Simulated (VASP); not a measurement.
A run of VASP 6.6.1 is set up as follows.

The input INCAR:

```
PREC = Accurate ; ENCUT = 520
EDIFF = 1E-8 ; ISMEAR = -1
SIGMA = 0.01 ; LREAL = Auto
LASPH = T ; NELM = 100
ALGO = Normal ; ISIF = 2
LWAVE = F ; LCHARG = F
GGA = PE ; LEFG = T
NELECT = 478.0 ; NBANDS = 272
LUSENCCL = F
```

The input KPOINTS:

```
Automatic mesh
0
Gamma
  2 2 2
```

Contents of POSCAR:

```
Cd27S26
1.0
    0.0000000000      8.7495000000      8.7495000000
    8.7495000000      0.0000000000      8.7495000000
    8.7495000000      8.7495000000      0.0000000000
Cd S
27 26
Direct
    0.0000000000      0.0000000000      0.0000000000
    0.0000000000      0.0000000000      0.3333333333
    0.0000000000      0.0000000000      0.6666666667
    0.0000000000      0.3333333333      0.0000000000
    0.0000000000      0.3333333333      0.3333333333
    0.0000000000      0.3333333333      0.6666666667
    0.0000000000      0.6666666667      0.0000000000
    0.0000000000      0.6666666667      0.3333333333
    0.0000000000      0.6666666667      0.6666666667
    0.3333333333      0.0000000000      0.0000000000
    0.3333333333      0.0000000000      0.3333333333
    0.3333333333      0.0000000000      0.6666666667
    0.3333333333      0.3333333333      0.0000000000
    0.3333333333      0.3333333333      0.3333333333
    0.3333333333      0.3333333333      0.6666666667
    0.3333333333      0.6666666667      0.0000000000
    0.3333333333      0.6666666667      0.3333333333
    0.3333333333      0.6666666667      0.6666666667
    0.6666666667      0.0000000000      0.0000000000
    0.6666666667      0.0000000000      0.3333333333
    0.6666666667      0.0000000000      0.6666666667
    0.6666666667      0.3333333333      0.0000000000
    0.6666666667      0.3333333333      0.3333333333
    0.6666666667      0.3333333333      0.6666666667
    0.6666666667      0.6666666667      0.0000000000
    0.6666666667      0.6666666667      0.3333333333
    0.6666666667      0.6666666667      0.6666666667
    0.0833333333      0.0833333333      0.4166666667
    0.0833333333      0.0833333333      0.7500000000
    0.0833333333      0.4166666667      0.0833333333
    0.0833333333      0.4166666667      0.4166666667
    0.0833333333      0.4166666667      0.7500000000
    0.0833333333      0.7500000000      0.0833333333
    0.0833333333      0.7500000000      0.4166666667
    0.0833333333      0.7500000000      0.7500000000
    0.4166666667      0.0833333333      0.0833333333
    0.4166666667      0.0833333333      0.4166666667
    0.4166666667      0.0833333333      0.7500000000
    0.4166666667      0.4166666667      0.0833333333
    0.4166666667      0.4166666667      0.4166666667
    0.4166666667      0.4166666667      0.7500000000
    0.4166666667      0.7500000000      0.0833333333
    0.4166666667      0.7500000000      0.4166666667
    0.4166666667      0.7500000000      0.7500000000
    0.7500000000      0.0833333333      0.0833333333
    0.7500000000      0.0833333333      0.4166666667
    0.7500000000      0.0833333333      0.7500000000
    0.7500000000      0.4166666667      0.0833333333
    0.7500000000      0.4166666667      0.4166666667
    0.7500000000      0.4166666667      0.7500000000
    0.7500000000      0.7500000000      0.0833333333
    0.7500000000      0.7500000000      0.4166666667
    0.7500000000      0.7500000000      0.7500000000
```

Potentials or basis: VASP PAW PBE potentials, release 64 (Cd, S).

Run with:

```sh
$ cat potpaw_PBE.64/Cd/POTCAR potpaw_PBE.64/S/POTCAR > POTCAR
$ mpirun -np 1 vasp_std > vasp.out
```

(1) Estimate the largest force.

Results:

(1) 0.804 eV/Å.

Caveat: the cell carries a net charge on a neutralising background, which shifts energy and pressure; the cell differs from its parent crystal (atoms taken out); without QUAD_EFG the Cq values of the log hold for a quadrupole moment of 1 mb, not for the nuclei.

Timing: the VASP run behind this (53 atoms in its input) took 3 min (wall time) on one NVIDIA H100 GPU, with one MPI rank of Intel Xeon 8481C. The host was shared, so the time is rough.
